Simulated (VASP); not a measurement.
# MoSe (P6_3/mmc) in VASP: a series of runs

MoSe is run at these levels: r2SCAN+U; tasks: single point.

Everything below comes from runs of VASP 6.6.1. Logs are shortened: lines on timing, memory, paths and dates and some standing lists are left out, and cuts for length are marked.

### 1 The cell of the first run

It takes space group P6_3/mmc (No. 194, hexagonal). The conventional cell has a = 3.951 Å, b = 3.951 Å, c = 6.727 Å, α = 90.00°, β = 90.00°, γ = 120.00°. Within 3.7 Å of Mo (site symmetry -3m) lie 6 Se at 2.83 Å and 2 Mo at 3.36 Å. Within 3.7 Å of Se (site symmetry -6m2) lie 6 Mo at 2.83 Å.

### 2 Single point, r2SCAN+U

Input file POSCAR:

```
MoSe
1.0
    3.9509450303      0.0000000000      0.0000000000
   -1.9754725151      3.4216187652      0.0000000000
    0.0000000000      0.0000000000      6.7269746533
Mo Se
2 2
Direct
    0.0000000000      0.0000000000      0.0000000000
    0.0000000000      0.0000000000      0.5000000000
    0.3333333333      0.6666666667      0.2500000000
    0.6666666667      0.3333333333      0.7500000000
```

Input file INCAR.step1:

```
SYSTEM = MoSe
PREC = Accurate
ENCUT = 520
ISMEAR = 0
SIGMA = 0.1
LREAL = .FALSE.
LASPH = .TRUE.
NELM = 150
LMAXMIX = 4
LDAU = .TRUE.
LDAUTYPE = 2
LDAUL = 2 -1
LDAUU = 4.38 0
LDAUJ = 0 0
NBANDS = 28
GGA = PE
ALGO = Normal
EDIFF = 1E-4
LWAVE = .TRUE.
LCHARG = .FALSE.
```

Input file INCAR.step2:

```
SYSTEM = MoSe
PREC = Accurate
ENCUT = 520
EDIFF = 1E-6
ISMEAR = 0
SIGMA = 0.1
LREAL = .FALSE.
LASPH = .TRUE.
NELM = 150
ALGO = Normal
ISIF = 2
LWAVE = .FALSE.
LCHARG = .FALSE.
LMAXMIX = 4
LDAU = .TRUE.
LDAUTYPE = 2
LDAUL = 2 -1
LDAUU = 4.38 0
LDAUJ = 0 0
LDAUPRINT = 1
METAGGA = R2SCAN
LMIXTAU = .TRUE.
NBANDS = 28
ISTART = 1
```

Input file KPOINTS:

```
regular mesh
0
G
  12 12 6
  0 0 0
```

Potentials or basis: VASP PAW PBE potentials, release 64 (Mo_sv, Se).

Started as:

```console
cat potpaw_PBE.64/Mo_sv/POTCAR potpaw_PBE.64/Se/POTCAR > POTCAR
cp INCAR.step1 INCAR
mpirun -np 1 vasp_std > vasp.out
cp INCAR.step2 INCAR
mpirun -np 1 vasp_std > vasp.out
```

OUTCAR:

```text
SYSTEM = MoSe
   PREC = Accurate
   ENCUT = 520
   EDIFF = 1E-6
   ISMEAR = 0
   LREAL = .FALSE.
   LASPH = .TRUE.
   NELM = 150
   ISIF = 2
   METAGGA = R2SCAN
   ISTART = 1

 ion  position               nearest neighbor table
   1  0.000  0.000  0.000-   3 2.83   4 2.83   3 2.83   4 2.83   4 2.83   3 2.83   2 3.36   2 3.36

   2  0.000  0.000  0.500-   3 2.83   4 2.83   3 2.83   4 2.83   4 2.83   3 2.83   1 3.36   1 3.36

   3  0.333  0.667  0.250-   1 2.83   2 2.83   1 2.83   2 2.83   1 2.83   2 2.83
   4  0.667  0.333  0.750-   1 2.83   2 2.83   1 2.83   2 2.83   1 2.83   2 2.83

  LATTYP: Found a hexagonal cell.
 ALAT       =     3.9509450303
 C/A-ratio  =     1.7026242081

  Lattice vectors:

 A1 = (   3.9509450303,   0.0000000000,   0.0000000000)
 A2 = (  -1.9754725151,   3.4216187652,   0.0000000000)
 A3 = (   0.0000000000,   0.0000000000,   6.7269746533)

Analysis of symmetry for initial positions (statically):
=====================================================================
 Subroutine PRICEL returns:
 Original cell was already a primitive cell.

 Routine SETGRP: Setting up the symmetry group for a
 hexagonal supercell.

 Subroutine GETGRP returns: Found 24 space group operations
 (whereof 12 operations were pure point group operations)
 out of a pool of 24 trial point group operations.

The static configuration has the point symmetry D_3d.
 The point group associated with its full space group is D_6h.

Analysis of symmetry for dynamics (positions and initial velocities):
=====================================================================
 Subroutine PRICEL returns:
 Original cell was already a primitive cell.

 Routine SETGRP: Setting up the symmetry group for a
 hexagonal supercell.

 Subroutine GETGRP returns: Found 24 space group operations
 (whereof 12 operations were pure point group operations)
 out of a pool of 24 trial point group operations.

The dynamic configuration has the point symmetry D_3d.
 The point group associated with its full space group is D_6h.

 Subroutine INISYM returns: Found 24 space group operations
 (whereof 12 operations are pure point group operations),
 and found     1 'primitive' translations

----------------------------------------------------------------------------------------

                                     Primitive cell

  volume of cell :      90.9395

  direct lattice vectors                    reciprocal lattice vectors
     3.950945030  0.000000000  0.000000000     0.253104002  0.146129664  0.000000000
    -1.975472515  3.421618765  0.000000000     0.000000000  0.292259328  0.000000000
     0.000000000  0.000000000  6.726974653     0.000000000  0.000000000  0.148655235

  length of vectors
     3.950945030  3.950945030  6.726974653     0.292259328  0.292259328  0.148655235

  position of ions in fractional coordinates (direct lattice)
     0.000000000  0.000000000  0.000000000
     0.000000000  0.000000000  0.500000000
     0.333333333  0.666666667  0.250000000
     0.666666667  0.333333333  0.750000000

  ion indices of the primitive-cell ions
   primitive index   ion index
                 1           1
                 2           2
                 3           3
[... 101 lines left out ...]
   J (eV)           for each species LDAUJ =   0.0  0.0
   METAGGA = R2SCAN    functional components
   LHFCALC =     F    Hartree Fock is set to
   AEXX    =    0.0000 exact exchange contribution
   IVDW    =     0    specifies the selected vdW correction
   LEPSILON=     F    determine dielectric tensor
   LRPA    =     F    only Hartree local field effects (RPA)
 non-spin polarized calculation
 Gauss-broadening in eV      SIGMA  =   0.10
  energy-cutoff  :      520.00
  volume of cell :       90.94
 maximum number of plane-waves:      2491
 NGX is ok and might be reduce to    30

atom =   1  type =  1  l = 2

 onsite density matrix

spin component  1

  0.4514 -0.0000 -0.0000  0.3285 -0.0000
 -0.0000  0.4653  0.0000  0.0000  0.3285
 -0.0000  0.0000  0.0938 -0.0000  0.0000
  0.3285  0.0000 -0.0000  0.4653  0.0000
 -0.0000  0.3285  0.0000  0.0000  0.4514

spin component  2

  0.4514 -0.0000 -0.0000  0.3285 -0.0000
 -0.0000  0.4653  0.0000  0.0000  0.3285
 -0.0000  0.0000  0.0938 -0.0000  0.0000
  0.3285  0.0000 -0.0000  0.4653  0.0000
 -0.0000  0.3285  0.0000  0.0000  0.4514

 occupancies and eigenvectors

  o =  0.0938  v = -0.0000 -0.0000 -1.0000  0.0000  0.0000  0.0000  0.0000  0.0000  0.0000  0.0000      0.0000  0.0000  0.0000  0.0000  0.0000  0.0000  0.0000  0.0000  0.0000  0.0000
  o =  0.0938  v =  0.0000  0.0000  0.0000  0.0000  0.0000 -0.0000 -0.0000 -1.0000  0.0000  0.0000      0.0000  0.0000  0.0000  0.0000  0.0000  0.0000  0.0000  0.0000  0.0000  0.0000
  o =  0.1298  v = -0.5266 -0.4729  0.0000  0.5156  0.4830  0.0000  0.0000  0.0000  0.0000  0.0000      0.0000  0.0000  0.0000  0.0000  0.0000  0.0000  0.0000  0.0000  0.0000  0.0000
  o =  0.1298  v =  0.0000  0.0000  0.0000  0.0000  0.0000 -0.5266 -0.4729  0.0000  0.5156  0.4830      0.0000  0.0000  0.0000  0.0000  0.0000  0.0000  0.0000  0.0000  0.0000  0.0000
  o =  0.1298  v =  0.0000  0.0000  0.0000  0.0000  0.0000 -0.4830  0.5156  0.0000  0.4729 -0.5266      0.0000  0.0000  0.0000  0.0000  0.0000  0.0000  0.0000  0.0000  0.0000  0.0000
  o =  0.1298  v = -0.4830  0.5156  0.0000  0.4729 -0.5266  0.0000  0.0000  0.0000  0.0000  0.0000      0.0000  0.0000  0.0000  0.0000  0.0000  0.0000  0.0000  0.0000  0.0000  0.0000
  o =  0.7869  v =  0.0000  0.0000  0.0000  0.0000  0.0000 -0.5155  0.4830  0.0000 -0.5266  0.4729      0.0000  0.0000  0.0000  0.0000  0.0000  0.0000  0.0000  0.0000  0.0000  0.0000
  o =  0.7869  v = -0.5155  0.4830  0.0000 -0.5266  0.4729  0.0000  0.0000  0.0000  0.0000  0.0000      0.0000  0.0000  0.0000  0.0000  0.0000  0.0000  0.0000  0.0000  0.0000  0.0000
  o =  0.7869  v =  0.4729  0.5266 -0.0000  0.4830  0.5155  0.0000  0.0000  0.0000  0.0000  0.0000      0.0000  0.0000  0.0000  0.0000  0.0000  0.0000  0.0000  0.0000  0.0000  0.0000
  o =  0.7869  v =  0.0000  0.0000  0.0000  0.0000  0.0000  0.4729  0.5266 -0.0000  0.4830  0.5155      0.0000  0.0000  0.0000  0.0000  0.0000  0.0000  0.0000  0.0000  0.0000  0.0000

atom =   2  type =  1  l = 2

 onsite density matrix

spin component  1

  0.4514  0.0000 -0.0000 -0.3285 -0.0000
  0.0000  0.4653 -0.0000  0.0000 -0.3285
 -0.0000 -0.0000  0.0938  0.0000  0.0000
 -0.3285  0.0000  0.0000  0.4653 -0.0000
 -0.0000 -0.3285  0.0000 -0.0000  0.4514

spin component  2

  0.4514  0.0000 -0.0000 -0.3285 -0.0000
  0.0000  0.4653 -0.0000  0.0000 -0.3285
 -0.0000 -0.0000  0.0938  0.0000  0.0000
 -0.3285  0.0000  0.0000  0.4653 -0.0000
 -0.0000 -0.3285  0.0000 -0.0000  0.4514

 occupancies and eigenvectors

  o =  0.0938  v = -0.0000  0.0000 -1.0000 -0.0000  0.0000  0.0000  0.0000  0.0000  0.0000  0.0000      0.0000  0.0000  0.0000  0.0000  0.0000  0.0000  0.0000  0.0000  0.0000  0.0000
  o =  0.0938  v =  0.0000  0.0000  0.0000  0.0000  0.0000 -0.0000  0.0000 -1.0000 -0.0000  0.0000      0.0000  0.0000  0.0000  0.0000  0.0000  0.0000  0.0000  0.0000  0.0000  0.0000
  o =  0.1298  v = -0.5265  0.4729  0.0000 -0.5155  0.4831  0.0000  0.0000  0.0000  0.0000  0.0000      0.0000  0.0000  0.0000  0.0000  0.0000  0.0000  0.0000  0.0000  0.0000  0.0000
  o =  0.1298  v =  0.0000  0.0000  0.0000  0.0000  0.0000 -0.5265  0.4729  0.0000 -0.5155  0.4831      0.0000  0.0000  0.0000  0.0000  0.0000  0.0000  0.0000  0.0000  0.0000  0.0000
  o =  0.1298  v =  0.0000  0.0000  0.0000  0.0000  0.0000 -0.4831 -0.5155  0.0000 -0.4729 -0.5265      0.0000  0.0000  0.0000  0.0000  0.0000  0.0000  0.0000  0.0000  0.0000  0.0000
  o =  0.1298  v = -0.4831 -0.5155  0.0000 -0.4729 -0.5265  0.0000  0.0000  0.0000  0.0000  0.0000      0.0000  0.0000  0.0000  0.0000  0.0000  0.0000  0.0000  0.0000  0.0000  0.0000
  o =  0.7869  v =  0.0000  0.0000  0.0000  0.0000  0.0000 -0.5155 -0.4830  0.0000  0.5266  0.4729      0.0000  0.0000  0.0000  0.0000  0.0000  0.0000  0.0000  0.0000  0.0000  0.0000
  o =  0.7869  v = -0.5155 -0.4830  0.0000  0.5266  0.4729  0.0000  0.0000  0.0000  0.0000  0.0000      0.0000  0.0000  0.0000  0.0000  0.0000  0.0000  0.0000  0.0000  0.0000  0.0000
  o =  0.7869  v =  0.4729 -0.5266 -0.0000 -0.4830  0.5155  0.0000  0.0000  0.0000  0.0000  0.0000      0.0000  0.0000  0.0000  0.0000  0.0000  0.0000  0.0000  0.0000  0.0000  0.0000
  o =  0.7869  v =  0.0000  0.0000  0.0000  0.0000  0.0000  0.4729 -0.5266 -0.0000 -0.4830  0.5155      0.0000  0.0000  0.0000  0.0000  0.0000  0.0000  0.0000  0.0000  0.0000  0.0000

 number of electron      39.9999997 magnetization

 Free energy of the ion-electron system (eV)
  ---------------------------------------------------
  ext. energy  EPLUGINS =         0.00000000
  ---------------------------------------------------
  free energy    TOTEN  =       -70.33649466 eV

  energy without entropy =      -70.32671426  energy(sigma->0) =      -70.33160446

 E-fermi :   6.0729     XC(G=0): -11.0075

 val. band max:        6.0463615974   @ k =   0.1667   0.0833   0.0000
 cond. band min:       6.0826647972   @ k =   0.3333   0.2500   0.3333
 fundamental gap:      0.0363031999
 Fermi energy:         6.0728965639

 k-point     1 :       0.0000    0.0000    0.0000
  band No.  band energies     occupation
      1     -56.7242      2.00000
      2     -56.7153      2.00000
      3     -30.4988      2.00000
      4     -30.3659      2.00000
      5     -29.8919      2.00000
      6     -29.8919      2.00000
[... 733 lines left out ...]
     27      10.3211      0.00000
     28      11.8800      0.00000

 [... further k-points ...]

------------------------ aborting loop because EDIFF is reached ----------------------------------------

  FORCE on cell =-STRESS in cart. coord.  units (eV):
  Direction    XX          YY          ZZ          XY          YZ          ZX
  --------------------------------------------------------------------------------------
  -------------------------------------------------------------------------------------
  Total       -5.9965079     -5.9965079     -5.4176003     -0.0000000      0.0000000      0.0000000
  in kB     -105.6468596   -105.6468596    -95.4476295     -0.0000000      0.0000000      0.0000000
  external PRESSURE =    -102.2471162 kB  Pullay stress =       0.0000000 kB

 VOLUME and BASIS-vectors are now :
 -----------------------------------------------------------------------------
  energy-cutoff  :      520.00
  volume of cell :       90.94
      direct lattice vectors                 reciprocal lattice vectors
     3.950945030  0.000000000  0.000000000     0.253104002  0.146129664  0.000000000
    -1.975472515  3.421618765  0.000000000     0.000000000  0.292259328  0.000000000
     0.000000000  0.000000000  6.726974653     0.000000000  0.000000000  0.148655235

 POSITION                                       TOTAL-FORCE (eV/Angst)
 -----------------------------------------------------------------------------------
      0.00000      0.00000      0.00000        -0.000000      0.000000      0.000000
      0.00000      0.00000      3.36349        -0.000000      0.000000      0.000000
     -0.00000      2.28108      1.68174         0.000000     -0.000000      0.000000
      1.97547      1.14054      5.04523        -0.000000      0.000000     -0.000000
 -----------------------------------------------------------------------------------
    total drift:                                0.000000      0.000000      0.000000

  FREE ENERGIE OF THE ION-ELECTRON SYSTEM (eV)
  ---------------------------------------------------
  free  energy   TOTEN  =       -70.3364946596 eV

  energy  without entropy=      -70.3267142626  energy(sigma->0) =      -70.33160446
```

Wall time 23 min (1 thread of Intel Xeon Platinum 8259CL at 2.50GHz (Skylake/Cascade Lake), shared host); peak memory 0.33 GiB.

Results:

- Free energy: -70.3365 eV
- Pressure: -10.2 GPa
- Band gap on the k mesh: zero (bands 20 and 21 overlap by 0.89 eV)

Stress tensor (GPa, compression positive):
```
-10.56   0.00   0.00
  0.00 -10.56   0.00
  0.00   0.00  -9.54
```

Eigenvalues of the final occupation matrices:
| site | spin | trace | eigenvalues |
| --- | --- | --- | --- |
| site 1 d | 1 | 1.93 | 0.09 0.13 0.13 0.79 0.79 |
| site 1 d | 2 | 1.93 | 0.09 0.13 0.13 0.79 0.79 |
| site 2 d | 1 | 1.93 | 0.09 0.13 0.13 0.79 0.79 |
| site 2 d | 2 | 1.93 | 0.09 0.13 0.13 0.79 0.79 |

Caveat: the cell stands under tension; the PAW data sets were made with another functional, which shifts forces and pressure a little; U without spin polarisation on a metal has little footing.

### 3 Single point, r2SCAN+U

This run uses another cell than the first one, of 23.68 Å³/atom.

Input file POSCAR:

```
MoSe
1.0
    4.0050742913      0.0000000000      0.0000000000
   -2.0025371456      3.4684960803      0.0000000000
    0.0000000000      0.0000000000      6.8191364434
Mo Se
2 2
Direct
    0.0000000000      0.0000000000      0.0000000000
    0.0000000000      0.0000000000      0.5000000000
    0.3333333333      0.6666666667      0.2500000000
    0.6666666667      0.3333333333      0.7500000000
```

Input file INCAR.step1:

```
PREC     = Accurate       # precision mode
ENCUT    = 520            # plane-wave cutoff, eV
ISMEAR   = 0              # smearing method
SIGMA    = 0.1            # smearing width, eV
LREAL    = False          # projectors in reciprocal space
LASPH    = True           # aspherical terms in the spheres
NELM     = 150            # most SCF steps
LMAXMIX  = 4              # l up to which the mixer works
LDAU     = True           # DFT+U
LDAUTYPE = 2            
LDAUL    = 2 -1           # shell
LDAUU    = 4.38 0         # U, eV
LDAUJ    = 0 0          
NBANDS   = 28             # bands
GGA      = PE             # functional
ALGO     = Normal         # electronic algorithm
EDIFF    = 1E-4           # SCF threshold, eV
LWAVE    = True           # write WAVECAR
LCHARG   = False          # write CHGCAR
```

Input file INCAR.step2:

```
PREC     = Accurate       # precision mode
ENCUT    = 520            # plane-wave cutoff, eV
EDIFF    = 1E-6           # SCF threshold, eV
ISMEAR   = 0              # smearing method
SIGMA    = 0.1            # smearing width, eV
LREAL    = False          # projectors in reciprocal space
LASPH    = True           # aspherical terms in the spheres
NELM     = 150            # most SCF steps
ALGO     = Normal         # electronic algorithm
ISIF     = 2              # what is computed and relaxed
LWAVE    = False          # write WAVECAR
LCHARG   = False          # write CHGCAR
LMAXMIX  = 4              # l up to which the mixer works
LDAU     = True           # DFT+U
LDAUTYPE = 2            
LDAUL    = 2 -1           # shell
LDAUU    = 4.38 0         # U, eV
LDAUJ    = 0 0          
LDAUPRINT= 1            
METAGGA  = R2SCAN         # meta-GGA
LMIXTAU  = True         
NBANDS   = 28             # bands
ISTART   = 1
```

Input file KPOINTS:

```
Automatic mesh
0
Gamma
  12 12 6
```

Potentials or basis: VASP PAW PBE potentials, release 64 (Mo_sv, Se).

Started as:

```console
cat potpaw_PBE.64/Mo_sv/POTCAR potpaw_PBE.64/Se/POTCAR > POTCAR
cp INCAR.step1 INCAR
mpirun -np 1 vasp_std > vasp.out
cp INCAR.step2 INCAR
mpirun -np 1 vasp_std > vasp.out
```

Wall time 13 min (1 thread of Intel Xeon 8259CL, shared host); peak memory 0.34 GiB.

The run converged. Its results:

```
Free energy            : -70.0829 eV
Pressure               : -11.3 GPa
Band gap on the k mesh : zero (bands 20 and 21 overlap by 0.59 eV)
```

Stress tensor (GPa, compression positive):
```
-11.35   0.00   0.00
  0.00 -11.35   0.00
  0.00   0.00 -11.16
```

Levels at points of the mesh, in eV from the Fermi level:
| k point | band 17 | band 18 | band 19 | band 20 | band 21 | band 22 | band 23 | band 24 |
| --- | --- | --- | --- | --- | --- | --- | --- | --- |
| (0.00, 0.00, 0.00) | -1.50 | -1.50 | -1.06 | -1.06 | -0.52 | 1.43 | 1.43 | 1.93 |
| (0.50, 0.00, 0.00) | -1.85 | -1.38 | -0.66 | -0.14 | 1.26 | 2.10 | 2.55 | 2.69 |
| (0.00, 0.00, 0.50) | -1.45 | -1.45 | -1.45 | -1.45 | 0.87 | 0.87 | 3.07 | 3.07 |
| (0.50, 0.00, 0.50) | -1.46 | -1.46 | -0.27 | -0.27 | 1.85 | 1.85 | 2.85 | 2.85 |

Eigenvalues of the final occupation matrices:
| site | spin | trace | eigenvalues |
| --- | --- | --- | --- |
| site 1 d | 1 | 1.92 | 0.08 0.12 0.12 0.80 0.80 |
| site 1 d | 2 | 1.92 | 0.08 0.12 0.12 0.80 0.80 |
| site 2 d | 1 | 1.92 | 0.08 0.12 0.12 0.80 0.80 |
| site 2 d | 2 | 1.92 | 0.08 0.12 0.12 0.80 0.80 |

Caveat: the cell stands under tension; the PAW data sets were made with another functional, which shifts forces and pressure a little; U without spin polarisation on a metal has little footing.

The gap in the log of VASP goes by the Fermi energy; the results here count the filled bands.